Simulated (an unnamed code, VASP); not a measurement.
CsH: VASP beside the unnamed code

The input POSCAR:

```
CsH
1.0
    0.0000000000      3.1892665553      3.1892665553
    3.2371055537      0.0000000000      3.1892665553
    3.2371055537      3.1892665553      0.0000000000
Cs H
1 1
Direct
    0.0000000000      0.0000000000      0.0000000000
    0.5000000000      0.5000000000      0.5000000000
```

File INCAR.step1:

```
  PREC = Accurate
  ENCUT = 520
  ISMEAR = 0
  SIGMA = 0.01
  LREAL = False
  LASPH = True
  NELM = 80
  NBANDS = 12
  GGA = PE
  ALGO = Normal
  EDIFF = 1E-4
  LWAVE = True
  LCHARG = False
```

INCAR.step2

```
  PREC = Accurate
  ENCUT = 520
  EDIFF = 1E-7
  ISMEAR = 0
  SIGMA = 0.01
  LREAL = False
  LASPH = True
  NELM = 80
  ALGO = Normal
  ISIF = 2
  LWAVE = False
  LCHARG = False
  METAGGA = R2SCAN
  LMIXTAU = True
  NBANDS = 12
  ISTART = 1
```

Contents of KPOINTS:

```
Automatic mesh
0
Gamma
  8 8 8
```

Input for the unnamed code:

```yaml
crystal:
  lattice:
    - [0.0, 3.1892665553, 3.1892665553]
    - [3.2371055537, 0.0, 3.1892665553]
    - [3.2371055537, 3.1892665553, 0.0]
  atoms:
    - { symbol: Cs, position: [0.0, 0.0, 0.0] }
    - { symbol: H, position: [0.5, 0.5, 0.5] }
kpoints:
  mp_grid: { grid: [8, 8, 8] }
  band_path:
    path:
      - [0.0, 0.0, 0.0]
      - [0.5, 0.0, 0.5]
      - [0.625, 0.25, 0.625]
      - [0.375, 0.375, 0.75]
      - [0.5, 0.5, 0.5]
      - [0.5, 0.25, 0.75]
      - [0.0, 0.0, 0.5]
    npoints: 1
hamiltonian:
  xc: r2scan
scf:
  occupations: { method: fixed }
  n_extra_bands: 4
output:
  forces: true
  stress: true
  eigenvalues: true
```

Change from the starting cell: uniaxial_x strain +1.5%.

Alike in both runs: task single point; functional r2SCAN; k mesh 8 × 8 × 8; no spin polarisation.

|  | VASP | unnamed code |
| --- | --- | --- |
| version | VASP 6.6.1 | unnamed code |
| potentials or method | VASP PAW PBE potentials, release 64 (Cs_sv, H) | plane waves, PAW |
| plane-wave cutoff (eV) | 520 | 500 |
| occupations | gaussian, width 0.01 eV | fixed |
| valence electrons in the cell | 10 | 10 |

The unnamed code gave:

* gap on the k mesh at the Fermi level (eV): 2.70
* pressure (GPa): -0.1
* traceless stress, the component that is largest in VASP (GPa): -0.20

Which values does VASP return?

gap on the k mesh at the Fermi level (eV): 2.68; pressure (GPa): -0.1; traceless stress, the component that is largest in VASP (GPa): -0.21.

VASP's potentials were made for PBE, not for r2SCAN.

Spin-orbit coupling is off throughout.

Run times:

- unnamed code: 7.2 s of wall time on 2 threads of an Arm Neoverse N1, started by `dft run input.yaml --threads 2 --pin off --max-ram 2211MiB --backend cpu --events-out ev --progress --plain --runs-dir out`.

Each time is that of a single run on a shared host, so it is rough. A run may also have computed things that aren't shown. The unnamed code was a development build. These times show the scale of the cost.
